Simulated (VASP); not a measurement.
Runs of VASP 6.6.1 on HgTe. Symmetry: Pm-3m, No. 221, cubic system. The conventional cell has a = 3.790 Å, b = 3.790 Å, c = 3.790 Å, α = 90.00°, β = 90.00°, γ = 90.00°. Within 4.3 Å of Hg (site symmetry m-3m) lie 8 Te at 3.28 Å and 6 Hg at 3.79 Å. Te (site symmetry m-3m) has 8 Hg at 3.28 Å and 6 Te at 3.79 Å within 4.3 Å. 

| level | cutoff (eV) | smearing | grid for exact exchange (PRECFOCK) | share of exact exchange | screening parameter | gap on the mesh (eV) | pressure (GPa) |
| --- | --- | --- | --- | --- | --- | --- | --- |
| PBE-based screened hybrid with 10 % exact exchange | 400 | fermi-dirac 0.02 eV | Normal | 0.1 | 0.1 1/Å | none | -0.2 |
| HSE06 | 400 | gaussian 0.001 eV | Normal | 0.25 | 0.2079 1/Å | none | -1.3 |
| PBE | 500 | methfessel-paxton 0.001 eV | - | - | - | none | 0.7 |
| PBEsol | 500 | fermi-dirac 0.02 eV | - | - | - | none | (a) |

Alike in all rows: task single point; potentials or basis VASP PAW PBE potentials, release 64 (Hg, Te); no spin polarisation; cell as given; k mesh 4 × 4 × 4.

Q: Estimate the missing entries.

A: (a) -2.8.

Caveats: all runs use coarse meshes; the structure was generated, so it needn't be the stable form of HgTe; spin-orbit coupling is left out, which moves the levels of the heavy elements; the PAW data sets were made with another functional, which shifts forces and pressure a little (at least some runs).

A k mesh can miss the band edges, and the runs leave out spin-orbit coupling on Hg, Te.

A gap of «none» marks levels without a gap at the run's occupations.

Time and hardware: 4 timed runs behind this (inputs of 2 atoms) took 7.2 s to 8.8 min of wall time each, on one MPI rank of Intel Xeon 8481C. Of these: PBEsol single point, 7.2 s; PBE single point, 9 s; HSE06 single point, 8.6 min. Launch command: `mpirun -np 1 vasp_std > vasp.out`. This isn't a like-for-like benchmark. The hosts were shared with other jobs.
